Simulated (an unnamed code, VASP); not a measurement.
## One calculation of CdS, two programs

File POSCAR:

```
CdS
1.0
    0.0000000000      2.9979991399      2.9979991399
    2.9979991399      0.0000000000      2.9979991399
    2.9979991399      2.9979991399      0.0000000000
Cd S
1 1
Direct
    0.0000000000      0.0000000000      0.0000000000
    0.2500000000      0.2500000000      0.2500000000
```

File INCAR.step1:

```
PREC     = Accurate       # precision mode
ENCUT    = 520            # plane-wave cutoff, eV
EDIFF    = 1E-5           # SCF threshold, eV
ISMEAR   = 0              # smearing method
SIGMA    = 0.01           # smearing width, eV
LREAL    = False          # projectors in reciprocal space
LASPH    = True           # aspherical terms in the spheres
NELM     = 60             # most SCF steps
ALGO     = Normal         # electronic algorithm
ISIF     = 2              # what is computed and relaxed
LWAVE    = True           # write WAVECAR
LCHARG   = False          # write CHGCAR
GGA      = PE             # functional
NBANDS   = 16             # bands
```

Contents of INCAR.step2:

```
PREC     = Accurate       # precision mode
ENCUT    = 520            # plane-wave cutoff, eV
EDIFF    = 1E-7           # SCF threshold, eV
ISMEAR   = 0              # smearing method
SIGMA    = 0.01           # smearing width, eV
LREAL    = False          # projectors in reciprocal space
LASPH    = True           # aspherical terms in the spheres
NELM     = 60             # most SCF steps
ALGO     = Normal         # electronic algorithm
ISIF     = 2              # what is computed and relaxed
LWAVE    = False          # write WAVECAR
LCHARG   = False          # write CHGCAR
GGA      = PE             # functional
LHFCALC  = True           # exact exchange
HFSCREEN = 0.2079         # screening, 1/A
PRECFOCK = Normal       
ISTART   = 1            
NBANDS   = 16             # bands
```

KPOINTS

```
regular mesh
0
Gamma
  6 6 6
```

Input for the unnamed code:

```yaml
crystal:
  lattice:
    - [0.0, 2.9979991399, 2.9979991399]
    - [2.9979991399, 0.0, 2.9979991399]
    - [2.9979991399, 2.9979991399, 0.0]
  atoms:
    - { symbol: Cd, position: [0.0, 0.0, 0.0] }
    - { symbol: S, position: [0.25, 0.25, 0.25] }
kpoints:
  mp_grid: { grid: [6, 6, 6] }
  band_path:
    path:
      - [0.0, 0.0, 0.0]
      - [-0.5, -0.5, 0.0]
      - [-0.375, -0.375, 0.25]
      - [-0.375, 0.0, 0.375]
      - [0.0, 0.0, 0.5]
      - [-0.5, -0.25, 0.25]
    npoints: 1
hamiltonian:
  xc: hse06
scf:
  occupations: { method: fixed }
  n_extra_bands: 4
output:
  forces: true
  stress: true
  eigenvalues: true
```

Change from the starting cell: hydrostatic strain +2.0%.

Alike in both runs: task single point; functional HSE06; k mesh 6 × 6 × 6; no spin polarisation.

```csv
,VASP,unnamed code
version,VASP 6.6.1,unnamed code
potentials or method,"VASP PAW PBE potentials, release 64 (Cd, S)","plane waves, PAW"
plane-wave cutoff (eV),520,420
occupations,"gaussian, width 0.01 eV",fixed
valence electrons in the cell,18,26
```

```tsv
	VASP	unnamed code	unnamed code less VASP
gap on the k mesh at the Fermi level (eV)	1.95	1.95	-0.001
pressure (GPa)	-2.7	-2.9	-0.23
```

VASP's potentials hold 18 valence electrons a cell and the unnamed code's 26, so a difference there can come from the potentials and not from the codes. The unnamed code's warnings: stress exchange threshold loose, stress scf threshold loose.

Time and hardware:

- unnamed code: 49 s of wall time on 1 NVIDIA H100 GPU, with 2 threads of an AMD EPYC 7R13 (Zen 3).

Each run was timed once on a shared host, so it is rough. A time includes anything else that the run computed. The unnamed code was a development build. These times show the scale of the cost.
